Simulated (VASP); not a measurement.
Input of a VASP 6.6.1 run:

Contents of INCAR:

```
SYSTEM = AlPCl2
PREC     = Accurate       ! precision mode
ENCUT    = 400            ! plane-wave cutoff, eV
EDIFF    = 1E-6           ! SCF threshold, eV
ISMEAR   = 0              ! smearing method
SIGMA    = 0.02           ! smearing width, eV
LREAL    = .False.        ! projectors in reciprocal space
LASPH    = .True.         ! aspherical terms in the spheres
NELM     = 120            ! most SCF steps
ALGO     = Normal         ! electronic algorithm
ISIF     = 2              ! what is computed and relaxed
LWAVE    = .False.        ! write WAVECAR
LCHARG   = .False.        ! write CHGCAR
LDIPOL   = .True.       
IDIPOL   = 3            
DIPOL    = 0.5 0.5 0.472
GGA      = PE             ! functional
IVDW     = 12             ! dispersion correction
NBANDS   = 19             ! bands
GGA_COMPAT= .False.      
NELMDL   = -8
```

Contents of KPOINTS:

```
regular mesh
0
Gamma
  9 9 1
  0 0 0
```

POSCAR

```
AlPCl2
1.0
    4.2049709173      0.0000000000      0.0000000000
   -2.1024854586      3.6416116365      0.0000000000
    0.0000000000      0.0000000000     33.9600000000
Al P Cl
1 1 2
Direct
    0.3333333333      0.6666666667      0.4820037712
    0.6666666667      0.3333333333      0.4620727053
    0.3333333333      0.6666666667      0.5439539401
    0.6666666667      0.3333333333      0.4006621629
```

Potentials or basis: VASP PAW PBE potentials, release 64 (Al, P, Cl).

Command:

```bash
$ cat potpaw_PBE.64/Al/POTCAR potpaw_PBE.64/P/POTCAR potpaw_PBE.64/Cl/POTCAR > POTCAR
$ mpirun -np 1 vasp_std > vasp.out
```

**Question.** Predict the band gap on the k mesh.

**Answer.** 1.60 eV.

**Question.** Predict the largest force.

**Answer.** 0.087 eV/Å.

Forces in eV/Å, atoms in the order of the input:
```
Al   0.000  0.000  0.030
P    0.000  0.000 -0.087
Cl   0.000  0.000 -0.025
Cl   0.000  0.000  0.082
```

Caveat: the cell differs from its parent crystal (biaxial strain +0.070, then relaxed in part).

Run time: the PBE+D3(BJ) single point behind this (4 atoms in its input) took 3.1 min (wall time) on one MPI rank of Intel Xeon (Emerald Rapids). The host was shared with other jobs, which can slow a run.
